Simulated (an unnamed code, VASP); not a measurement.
**Two plane-wave programs on TiAl**

Contents of INCAR:

```
PREC = Accurate
ENCUT = 500
EDIFF = 1E-6
ISMEAR = 0
SIGMA = 0.1
LREAL = F
LASPH = T
NELM = 120
ALGO = Normal
ISIF = 2
LWAVE = F
LCHARG = T
GGA = PE
LELF = T
LVHAR = T
NBANDS = 14
GGA_COMPAT = F
```

KPOINTS

```
Automatic mesh
0
Gamma
  18 18 10
```

File POSCAR:

```
TiAl
1.0
    2.7603420240      0.0000000000      0.0000000000
   -1.3801710120      2.3905263159      0.0000000000
    0.0000000000      0.0000000000      4.9246647549
Ti Al
1 1
Direct
    0.0000000000      0.0000000000      0.0000000000
    0.3333333300      0.6666666700      0.5000000000
```

Input for the unnamed code:

```yaml
crystal:
  lattice:
    - [2.760342024, 0.0, 0.0]
    - [-1.380171012, 2.3905263159, 0.0]
    - [0.0, 0.0, 4.9246647549]
  atoms:
    - { symbol: Ti, position: [0.0, 0.0, 0.0] }
    - { symbol: Al, position: [0.33333333, 0.66666667, 0.5] }
basis:
  ecutwfc: 420
kpoints:
  mp_grid: { grid: [18, 18, 10] }
hamiltonian:
  xc: pbe
scf:
  occupations: { method: gaussian, width: 0.1 }
output:
  forces: true
  stress: true
  eigenvalues: true
  populations: true
```

Alike in both runs: task single point; functional PBE; k mesh 18 × 18 × 10; occupations gaussian, width 0.1 eV; no spin polarisation.

|  | VASP | unnamed code |
| --- | --- | --- |
| version | VASP 6.6.1 | unnamed code |
| potentials or method | VASP PAW PBE potentials, release 64 (Ti_sv, Al) | scalar-relativistic, plane waves, PAW |
| plane-wave cutoff (eV) | 500 | 420 |
| valence electrons in the cell | 15 | 15 |

|  | VASP | unnamed code | unnamed code less VASP |
| --- | --- | --- | --- |
| gap on the k mesh at the Fermi level (eV) | none | none | - |
| pressure (GPa) | 2.7 | 2.8 | +0.13 |
| traceless stress, the component that is largest in VASP (GPa) | -11.32 | -11.37 | -0.051 |

A gap of «none» marks a metal or a gap that the smearing closes. With one functional, cell and mesh, what is left measures potentials, basis and numerics.

Run times:

- unnamed code: 20 s of wall time on 1 thread (processor not recorded), started by `dft run input.yaml --threads 1 --pin off --max-ram 1331MiB --backend cpu --events-out ev --progress --plain --runs-dir out`.

Each run was timed once on a host shared with other jobs, which can slow it. A run may also have computed things that aren't shown. The unnamed code was a development build. These times show the scale of the cost.
